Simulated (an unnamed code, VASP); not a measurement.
**Cu19W in VASP and in the unnamed code**

```
Cu W
1.0
     5.03915    0.00000    0.00000
    -2.51957    4.36403    0.00000
     0.00000    0.00000   20.22893
Cu W
19 1
Direct
  0.00000 0.00000 0.29260
  0.00094 0.50047 0.29492
  0.49953 0.99906 0.29492
  0.49953 0.50047 0.29492
  0.33234 0.16617 0.39473
  0.33333 0.66667 0.39764
  0.83383 0.16617 0.39473
  0.83383 0.66766 0.39473
  0.66668 0.83334 0.50000
  0.16666 0.33332 0.50000
  0.16666 0.83334 0.50000
  0.00098 0.50049 0.60526
  0.00000 0.00000 0.60238
  0.49951 0.50049 0.60526
  0.49951 0.99902 0.60526
  0.33333 0.66667 0.70739
  0.33240 0.16620 0.70507
  0.83380 0.66760 0.70507
  0.83380 0.16620 0.70507
  0.66667 0.33333 0.49999
```

Alike in both runs: functional PBEsol; k mesh 6 × 6 × 1; occupations methfessel-paxton of order 1, width 0.1 eV; no spin polarisation.

The unnamed code relaxed the structure, and its values are those at the end. VASP's run is a single point on that final structure, the one shown.

|  | VASP | unnamed code |
| --- | --- | --- |
| version | VASP 6.6.1 | unnamed code |
| potentials or method | VASP PAW PBE potentials, release 64 (Cu, W_sv) | scalar-relativistic, plane waves, PAW |
| plane-wave cutoff (eV) | 520 | 420 |
| valence electrons in the cell | 223 | 375 |

|  | VASP | unnamed code | unnamed code less VASP |
| --- | --- | --- | --- |
| gap on the k mesh at the Fermi level (eV) | none | none | - |
| rms of the force components (eV/Å) | 0.020 | 0.014 | -0.0067 |

VASP's potentials were made for PBE, not for PBEsol, and the unnamed code warns of the same on its side. A gap of «none» marks a metal or a gap that the smearing closes. The functional is the same, so the differences come from potentials, cutoffs and numerics. VASP's potentials hold 223 valence electrons a cell and the unnamed code's 375, so a difference there can come from the potentials and not from the codes. The unnamed code's warnings: structure snapped to symmetry, vacuum density over bound.

Neither program's run includes spin-orbit coupling.

Time and hardware:

|  | VASP | unnamed code |
| --- | --- | --- |
| wall time | not given | 41 s |
| run on | 1 core | 4 threads |
| processor | virtual AMD Turin | Intel Xeon 6975P-C (Granite Rapids) |
| launch command | `mpirun -np 1 vasp_std > vasp.out` | `dft run input.yaml --threads 4 --pin off --max-ram 10240MiB --backend cpu --events-out ev --progress --plain --runs-dir out` |

Each time is that of a single run on a host shared with other jobs, which can slow it. The unnamed code's time covers its whole relaxation, of 3 steps. The unnamed code was a development build. These times show the scale of the cost.
